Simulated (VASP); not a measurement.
# Si7WO16 (a cell with a defect) in VASP: notebook

Aim: see how the results for Si7WO16 (a cell with a defect) move with the level of theory and the settings. Levels: PBE, r2SCAN. Tasks: single point.

Everything below comes from runs of VASP 6.6.1. Logs are shortened: lines on timing, memory, paths and dates and some standing lists are left out, and cuts for length are marked.

### Step 1. The cell of the first run

The cell holds a defect, 24 atoms: a = 8.726 Å, b = 8.726 Å, c = 7.186 Å, α = 65.69°, β = 65.69°, γ = 48.63°.

### Step 2. Single point, PBE

Input file INCAR:

```
SYSTEM = Si7WO16
PREC = Accurate
ENCUT = 520
EDIFF = 1E-6
ISMEAR = 0
SIGMA = 0.01
LREAL = .FALSE.
LASPH = .TRUE.
NELM = 120
ALGO = Normal
ISIF = 2
LWAVE = .FALSE.
LCHARG = .FALSE.
GGA = PE
NELECT = 136.0
NBANDS = 87
GGA_COMPAT = .FALSE.
```

Input file KPOINTS:

```
Automatic mesh
0
Gamma
  1 1 1
  0.25 0.25 0.25
```

Input file POSCAR:

```
Si7WO16
1.0
    0.0000000000      5.0813926894      7.0944098913
    5.0813926894      0.0000000000      7.0944098913
    5.0813926894      5.0813926894      0.0000000000
Si W O
7 1 16
Direct
    0.2481805199      0.2516321070      0.4492255066
    0.7529570707      0.7478926277      0.9486053087
    0.0417434887      0.6879847166      0.1531831155
    0.5901757264      0.1518280224      0.6057271065
    0.4107526408      0.8478176774      0.3472404701
    0.9592679876      0.3116199889      0.8825595645
    0.0003919826     -0.0001608958      0.3068918793
    0.5004483784      0.4999283644      0.8002800248
    0.1110391029      0.2162972586      0.6762427532
    0.5812796578      0.7380971264      0.1532875032
    0.4827866287      0.3264004858      0.7550937251
    0.9606000763      0.8565536817      0.2726621207
    0.4202606719      0.2611830339      0.4719363724
    0.8906275508      0.7827828484      1.0028082928
    0.2070866058      0.8546358908      0.4056479341
    0.7285787712      0.3593115390      0.8988371500
    0.0396508293      0.1438047623      0.0900094678
    0.5178266442      0.6737245550      0.5640547367
    0.3691684270      0.0595846241      0.3365237459
    0.9040100703      0.5322170904      0.8645605300
    0.2728074507      0.6399209984      0.9870858725
    0.7942804566      0.1444029842      0.4679774127
    0.0968132099      0.4675994830      0.3010350660
    0.6311916531      0.9403359628      0.7654712272
```

Potentials or basis: VASP PAW PBE potentials, release 64 (Si, W_sv, O).

Run with:

```console
cat potpaw_PBE.64/Si/POTCAR potpaw_PBE.64/W_sv/POTCAR potpaw_PBE.64/O/POTCAR > POTCAR
mpirun -np 1 vasp_std > vasp.out
```

OUTCAR:

```text
SYSTEM = Si7WO16
   PREC = Accurate
   ENCUT = 520
   EDIFF = 1E-6
   ISMEAR = 0
   LREAL = .FALSE.
   LASPH = .TRUE.
   NELM = 120
   ISIF = 2
   GGA = PE
   NELECT = 136.0

 ion  position               nearest neighbor table
   1  0.248  0.252  0.449-  23 1.63  19 1.63   9 1.63  13 1.63   4 3.07   6 3.08   5 3.10   3 3.11

   2  0.753  0.748  0.949-  20 1.63  24 1.63  14 1.63  10 1.63   5 3.07   3 3.08   4 3.10   6 3.11

   3  0.042  0.688  0.153-  12 1.60  23 1.60  14 1.61  21 1.73   2 3.08   7 3.10   1 3.11
   4  0.590  0.152  0.606-  24 1.60  13 1.61  22 1.61  11 1.73   7 2.99   1 3.07   2 3.10
   5  0.411  0.848  0.347-  19 1.60  10 1.61  15 1.61  18 1.73   7 2.99   2 3.07   1 3.10
   6  0.959  0.312  0.883-  17 1.60  20 1.60   9 1.61  16 1.73   1 3.08   7 3.10   2 3.11
   7  0.000  1.000  0.307-  17 1.63  12 1.63  15 1.63  22 1.63   4 2.99   5 2.99   3 3.10   6 3.10

   8  0.500  0.500  0.800-  18 1.78  11 1.78  16 1.79  21 1.79
   9  0.111  0.216  0.676-   6 1.61   1 1.63
  10  0.581  0.738  0.153-   5 1.61   2 1.63
  11  0.483  0.326  0.755-   4 1.73   8 1.78
  12  0.961  0.857  0.273-   3 1.60   7 1.63
  13  0.420  0.261  0.472-   4 1.61   1 1.63
  14  0.891  0.783  0.003-   3 1.61   2 1.63
[... 8 lines left out ...]
  23  0.097  0.468  0.301-   3 1.60   1 1.63
  24  0.631  0.940  0.765-   4 1.60   2 1.63

  LATTYP: Found a body centered tetragonal cell.
 ALAT       =     7.1861744571
 C/A-ratio  =     1.9744608021

  Lattice vectors:

 A1 = (  -5.0813926894,   0.0000000000,   7.0944098913)
 A2 = (   5.0813926894,   0.0000000000,   7.0944098913)
 A3 = (   0.0000000000,   5.0813926894,  -7.0944098913)

Analysis of symmetry for initial positions (statically):
=====================================================================
 Subroutine PRICEL returns:
 Original cell was already a primitive cell.

 Routine SETGRP: Setting up the symmetry group for a
 body centered tetragonal supercell.

 Subroutine GETGRP returns: Found  1 space group operations
 (whereof  1 operations were pure point group operations)
 out of a pool of 16 trial point group operations.

The static configuration has the point symmetry C_1 .

Analysis of symmetry for dynamics (positions and initial velocities):
=====================================================================
 Subroutine PRICEL returns:
 Original cell was already a primitive cell.

 Routine SETGRP: Setting up the symmetry group for a
 body centered tetragonal supercell.

 Subroutine GETGRP returns: Found  1 space group operations
 (whereof  1 operations were pure point group operations)
 out of a pool of 16 trial point group operations.

The dynamic configuration has the point symmetry C_1 .

 Subroutine INISYM returns: Found  1 space group operations
 (whereof  1 operations are pure point group operations),
 and found     1 'primitive' translations

----------------------------------------------------------------------------------------

                                     Primitive cell

  volume of cell :     366.3632

  direct lattice vectors                    reciprocal lattice vectors
     0.000000000  5.081392689  7.094409891    -0.098398221  0.098398221  0.070478025
     5.081392689  0.000000000  7.094409891     0.098398221 -0.098398221  0.070478025
     5.081392689  5.081392689  0.000000000     0.098398221  0.098398221 -0.070478025

  length of vectors
     8.726465686  8.726465686  7.186174457     0.155985806  0.155985806  0.155985806

  position of ions in fractional coordinates (direct lattice)
     0.248180520  0.251632107  0.449225507
     0.752957071  0.747892628  0.948605309
     0.041743489  0.687984717  0.153183115
     0.590175726  0.151828022  0.605727106
     0.410752641  0.847817677  0.347240470
     0.959267988  0.311619989  0.882559564
[... 16 lines left out ...]
     0.096813210  0.467599483  0.301035066
     0.631191653  0.940335963  0.765471227

  ion indices of the primitive-cell ions
   primitive index   ion index
                 1           1
                 2           2
                 3           3
                 4           4
                 5           5
                 6           6
[... 16 lines left out ...]
                23          23
                24          24

----------------------------------------------------------------------------------------

 KPOINTS: Automatic mesh

Automatic generation of k-mesh.
 Grid dimensions read from file:
 generate k-points for:    1    1    1

 Generating k-lattice:

  Cartesian coordinates                     Fractional coordinates (reciprocal lattice)
    -0.098398221  0.098398221  0.070478025     1.000000000  0.000000000  0.000000000
     0.098398221 -0.098398221  0.070478025     0.000000000  1.000000000  0.000000000
     0.098398221  0.098398221 -0.070478025    -0.000000000 -0.000000000  1.000000000

  Length of vectors
     0.155985806  0.155985806  0.155985806

  Shift w.r.t. Gamma in fractional coordinates (k-lattice)
     0.250000000  0.250000000  0.250000000

 Subroutine IBZKPT returns following result:
 ===========================================

 Found      4 irreducible k-points:

 Following reciprocal coordinates:
            Coordinates               Weight
  0.250000  0.250000  0.250000      2.000000
  0.250000  0.000000  0.000000      2.000000
  0.000000  0.000000 -0.250000      2.000000
  0.000000  0.250000  0.000000      2.000000
   k-points           NKPTS =      4   k-points in BZ     NKDIM =      4   number of bands    NBANDS=     87
   number of dos      NEDOS =    301   number of ions     NIONS =     24
   total plane-waves  NPLWV = 264600
   dimension x,y,z NGX =    70 NGY =   70 NGZ =   54
   dimension x,y,z NGXF=   140 NGYF=  140 NGZF=  108
   ions per type =               7   1  16
   NGX,Y,Z   is equivalent  to a cutoff of  13.34, 13.34, 12.49 a.u.
   NGXF,Y,Z  is equivalent  to a cutoff of  26.67, 26.67, 24.98 a.u.
 SYSTEM =  Si7WO16
   PREC   = accura    normal or accurate (medium, high low for compatibility)
   ISTART =      0    job   : 0-new  1-cont  2-samecut
   ICHARG =      2    charge: 1-file 2-atom 10-const
   ISPIN  =      1    spin polarized calculation?
   LNONCOLLINEAR =      F non collinear calculations
   LSORBIT =      F    spin-orbit coupling
   LASPH  =      T    aspherical Exc in radial PAW
   ENCUT  =  520.0 eV  38.22 Ry    6.18 a.u.  16.23 16.23 13.36*2*pi/ulx,y,z
   NELM   =    120;   NELMIN=  2; NELMDL= -5     # of ELM steps
   EDIFF  = 0.1E-05   stopping-criterion for ELM
   LREAL  =      F    real-space projection
   EDIFFG = 0.1E-04   stopping-criterion for IOM
   NSW    =      0    number of steps for IOM
   IBRION =     -1    ionic relax: 0-MD 1-quasi-New 2-CG
   NFREE  =      0    steps in history (QN), initial steepest desc. (CG)
   ISIF   =      2    stress and relaxation
   ISYM   =      2    0-nonsym 1-usesym 2-fastsym
   POTIM  = 0.5000    time-step for ionic-motion
   TEBEG  =    0.0;   TEEND  =   0.0 temperature during run
   PSTRESS=    0.0 pullay stress
   NELECT =     136.0000    total number of electrons
   NUPDOWN=      -1.0000    fix difference up-down
   EMIN   =  10.00;   EMAX   =-10.00  energy-range for DOS
   EFERMI =   0.00;   METHOD = LEGACY
   ISMEAR =     0;   SIGMA  =   0.01  broadening in eV -4-tet -1-fermi 0-gaus
   EFERMI_NEDOS =   21; number of points for ismear=-14 and -15
   IALGO  =     38    algorithm
   IMIX   =      4    mixing-type and parameters
     AMIX     =   0.40;   BMIX     =  1.00
     AMIX_MAG =   1.60;   BMIX_MAG =  1.00
  volume/ion in A,a.u.               =      15.27       103.01
  Fermi-wavevector in a.u.,A,eV,Ry     =   1.176568  2.223392 18.834727  1.384313
  Thomas-Fermi vector in A             =   2.312930
   LORBIT       =      0    0 simple, 1 ext, 2 COOP (PROOUT), +10 PAW based schemes
   GGA     = PE    functional components
   LHFCALC =     F    Hartree Fock is set to
   AEXX    =    0.0000 exact exchange contribution
   IVDW    =     0    specifies the selected vdW correction
   LEPSILON=     F    determine dielectric tensor
   LRPA    =     F    only Hartree local field effects (RPA)
 non-spin polarized calculation
 Gauss-broadening in eV      SIGMA  =   0.01
  energy-cutoff  :      520.00
  volume of cell :      366.36
 maximum number of plane-waves:      9873
 NGX is ok and might be reduce to    70
   NGX = 33   NGY = 33   NGZ = 27

 number of electron     136.0000002 magnetization

 Free energy of the ion-electron system (eV)
  ---------------------------------------------------
  ext. energy  EPLUGINS =         0.00000000
  ---------------------------------------------------
  free energy    TOTEN  =      -198.32352591 eV

  energy without entropy =     -198.32352591  energy(sigma->0) =     -198.32352591

 E-fermi :  -0.0018     XC(G=0):  -8.2148

 val. band max:       -0.2190426351   @ k =   0.2500   0.0000   0.0000
 cond. band min:       3.0814728443   @ k =   0.0000   0.0000  -0.2500
 fundamental gap:      3.3005154794
 Fermi energy:        -0.0017612662

 k-point     1 :       0.2500    0.2500    0.2500
  band No.  band energies     occupation
      1     -75.3236      2.00000
      2     -39.7186      2.00000
      3     -39.6666      2.00000
      4     -39.6577      2.00000
      5     -19.3200      2.00000
      6     -18.8915      2.00000
[... 72 lines left out ...]
     79       9.0377      0.00000
     80       9.1165      0.00000

 k-point     2 :       0.2500    0.0000    0.0000
  band No.  band energies     occupation
      1     -75.3236      2.00000
      2     -39.7186      2.00000
      3     -39.6666      2.00000
      4     -39.6578      2.00000
      5     -19.3197      2.00000
      6     -18.8932      2.00000
[... 72 lines left out ...]
     79       8.8892      0.00000
     80       9.1324      0.00000

 k-point     3 :       0.0000    0.0000   -0.2500
  band No.  band energies     occupation
      1     -75.3236      2.00000
      2     -39.7186      2.00000
      3     -39.6666      2.00000
      4     -39.6577      2.00000
      5     -19.3200      2.00000
      6     -18.8914      2.00000
[... 72 lines left out ...]
     79       9.0369      0.00000
     80       9.1162      0.00000

 k-point     4 :       0.0000    0.2500    0.0000
  band No.  band energies     occupation
      1     -75.3236      2.00000
      2     -39.7186      2.00000
      3     -39.6666      2.00000
      4     -39.6578      2.00000
      5     -19.3205      2.00000
      6     -18.8966      2.00000
[... 72 lines left out ...]
     79       8.9488      0.00000
     80       9.1990      0.00000
 [bands above 80 left out]

------------------------ aborting loop because EDIFF is reached ----------------------------------------

  FORCE on cell =-STRESS in cart. coord.  units (eV):
  Direction    XX          YY          ZZ          XY          YZ          ZX
  --------------------------------------------------------------------------------------
  -------------------------------------------------------------------------------------
  Total      -10.9723690    -10.9650414    -11.2607828     -0.1042792      0.2822381     -0.3089879
  in kB      -47.9843037    -47.9522589    -49.2455933     -0.4560330      1.2342820     -1.3512640
  external PRESSURE =     -48.3940519 kB  Pullay stress =       0.0000000 kB

 VOLUME and BASIS-vectors are now :
 -----------------------------------------------------------------------------
  energy-cutoff  :      520.00
  volume of cell :      366.36
      direct lattice vectors                 reciprocal lattice vectors
     0.000000000  5.081392689  7.094409891    -0.098398221  0.098398221  0.070478025
     5.081392689  0.000000000  7.094409891     0.098398221 -0.098398221  0.070478025
     5.081392689  5.081392689  0.000000000     0.098398221  0.098398221 -0.070478025

 POSITION                                       TOTAL-FORCE (eV/Angst)
 -----------------------------------------------------------------------------------
      3.56133      3.54379      3.54588        -0.028190     -0.008118      0.002594
      8.62057      8.64631     10.64764        -0.005229     -0.027340     -0.004116
      4.27430      0.99050      5.17699         0.009344     -0.017064      0.039001
      3.84944      6.07685      5.26408         0.058684     -0.021035     -0.015514
      6.07256      3.85166      8.92881        -0.023978      0.061461      0.012515
      6.06810      9.35905      9.01620        -0.022106      0.009196     -0.037316
[... 16 lines left out ...]
      3.90573      2.02162      4.00417        -0.009553      0.013326      0.005140
      8.66788      7.09699     11.14906         0.003825      0.022029     -0.003575
 -----------------------------------------------------------------------------------
    total drift:                                0.000398     -0.000155     -0.000181

  FREE ENERGIE OF THE ION-ELECTRON SYSTEM (eV)
  ---------------------------------------------------
  free  energy   TOTEN  =      -198.3235259134 eV

  energy  without entropy=     -198.3235259134  energy(sigma->0) =     -198.32352591
```

Run time: 3.9 min. Hardware: 1 thread of Intel Xeon Platinum 8488C (Sapphire Rapids), shared host; peak memory 0.63 GiB.

What came out:

| Quantity | Value |
| --- | --- |
| Free energy | -198.3235 eV |
| Largest force | 0.423 eV/Å |

Forces in eV/Å, atoms in the order of the input:
```
Si  -0.028 -0.008  0.003
Si  -0.005 -0.027 -0.004
Si   0.009 -0.017  0.039
Si   0.059 -0.021 -0.016
Si  -0.024  0.061  0.013
Si  -0.022  0.009 -0.037
Si   0.006  0.008  0.000
W    0.000  0.010 -0.006
O   -0.002 -0.002  0.016
O   -0.014  0.001  0.028
O   -0.265 -0.071 -0.267
O    0.006  0.004  0.022
O    0.000 -0.015 -0.031
O   -0.005 -0.004 -0.015
O    0.005 -0.010 -0.012
O   -0.050  0.374  0.187
O    0.001  0.004 -0.019
O   -0.066 -0.267  0.264
O    0.021  0.002  0.011
O    0.018 -0.014 -0.004
O    0.376 -0.056 -0.186
O   -0.014  0.002  0.013
O   -0.010  0.013  0.005
O    0.004  0.022 -0.004
```

Caveat: the k points lie up to 0.98 Å⁻¹ apart; the cell carries a net charge on a neutralising background, which shifts energy and pressure; the cell is charged against a uniform background, so pressure and absolute levels hang on convention; spin-orbit coupling is left out, which moves the levels of the heavy elements.

### Step 3. Single point, r2SCAN

Input file POSCAR:

```
Si7WO16
1.0
    0.0000000000      5.0813926894      7.0944098913
    5.0813926894      0.0000000000      7.0944098913
    5.0813926894      5.0813926894      0.0000000000
Si W O
7 1 16
Direct
    0.2690812932      0.2547661132      0.4412536074
    0.7305353314      0.7468456860      0.9646046167
    0.0459684871      0.6891495970      0.1317015696
    0.5892273255      0.1494427744      0.6312895124
    0.4103291999      0.8519605125      0.3693032764
    0.9536179264      0.3124157576      0.8667219930
   -0.0002277402      0.0006708118      0.3065840094
    0.4996029212      0.5003861973      0.7821906631
    0.1519546710      0.2136432744      0.6793706911
    0.5583765473      0.7394732736      0.1690794561
    0.4975863007      0.2777222365      0.8115876754
    0.9888410190      0.8430031752      0.2575249101
    0.4404286845      0.2628325531      0.4670806953
    0.8465683635      0.7887397322      1.0452112769
    0.1976102251      0.8787900790      0.4089147192
    0.7770153294      0.3377964976      0.8027323273
    0.0114618160      0.1576792630      0.0887190928
    0.5020615507      0.7226334655      0.5858381409
    0.3735173464      0.0722642370      0.3226882321
    0.8869740721      0.5313204658      0.8798588648
    0.2214447479      0.6645110000      0.9155312119
    0.8016731069      0.1230102372      0.4845517028
    0.1137558046      0.4693860528      0.2959013127
    0.6273819431      0.9282996562      0.7668734333
```

Input file INCAR.step1:

```
SYSTEM = Si7WO16
PREC = Accurate ; ENCUT = 580
ISMEAR = -1 ; SIGMA = 0.01
LREAL = .False. ; LASPH = .True.
NELM = 120 ; NBANDS = 87
GGA = PE ; ALGO = Normal
EDIFF = 1E-5 ; LWAVE = .True.
LCHARG = .False. ; GGA_COMPAT = .False.
```

Input file INCAR.step2:

```
SYSTEM = Si7WO16
PREC = Accurate ; ENCUT = 580
EDIFF = 1E-6 ; ISMEAR = -1
SIGMA = 0.01 ; LREAL = .False.
LASPH = .True. ; NELM = 120
ALGO = Normal ; ISIF = 2
LWAVE = .False. ; LCHARG = .True.
METAGGA = R2SCAN ; LMIXTAU = .True.
LELF = .True. ; LVHAR = .True.
NBANDS = 87 ; ISTART = 1
GGA_COMPAT = .False.
```

KPOINTS is that of step 2.

Potentials or basis: VASP PAW PBE potentials, release 64 (Si, W_sv, O).

Run with:

```console
cat potpaw_PBE.64/Si/POTCAR potpaw_PBE.64/W_sv/POTCAR potpaw_PBE.64/O/POTCAR > POTCAR
cp INCAR.step1 INCAR
mpirun -np 1 vasp_std > vasp.out
cp INCAR.step2 INCAR
mpirun -np 1 vasp_std > vasp.out
```

It took 13 min on 1 thread of Intel Xeon Platinum 8488C (Sapphire Rapids), shared host; peak memory 0.71 GiB.

The run converged. Its results:

```yaml
Free_energy: -275.0508 eV
Pressure: -2.6 GPa
Largest_force: 0.510 eV/Å
Band_gap_on_the_k_mesh: 1.65 eV
```

Forces on the atoms (eV/Å):
```
Si  -0.016 -0.004 -0.020
Si  -0.016 -0.003  0.022
Si   0.014 -0.104 -0.010
Si   0.016  0.048 -0.022
Si   0.048 -0.004  0.027
Si  -0.103  0.010  0.010
Si   0.042  0.055 -0.003
W    0.089  0.043  0.026
O    0.092 -0.192  0.171
O    0.162  0.032  0.308
O   -0.486 -0.149 -0.044
O   -0.078  0.001  0.176
O    0.034  0.174 -0.316
O   -0.201  0.089 -0.177
O   -0.076 -0.169  0.252
O    0.043  0.320  0.288
O    0.002 -0.083 -0.172
O   -0.133 -0.417  0.021
O    0.166  0.144 -0.224
O    0.116 -0.042 -0.201
O    0.309  0.064 -0.285
O   -0.172 -0.079 -0.249
O   -0.016  0.104  0.206
O    0.164  0.161  0.216
```

Stress tensor (GPa, compression positive):
```
-3.68 -3.54 -0.79
-3.54 -3.60  0.79
-0.79  0.79 -0.47
```

Levels at points of the mesh, in eV from the valence-band top:
```tsv
k point	band 66	band 67	band 68	band 69	band 70	band 71	band 72	band 73
(0.25, 0.25, 0.25)	-3.84	-3.80	-3.64	-0.01	1.65	2.07	2.19	3.15
```

Caveat: the k points lie up to 0.98 Å⁻¹ apart; the PAW data sets were made with another functional, which shifts forces and pressure a little; spin-orbit coupling is left out, which moves the levels of the heavy elements.

(Part 1 of 2 ends here.)
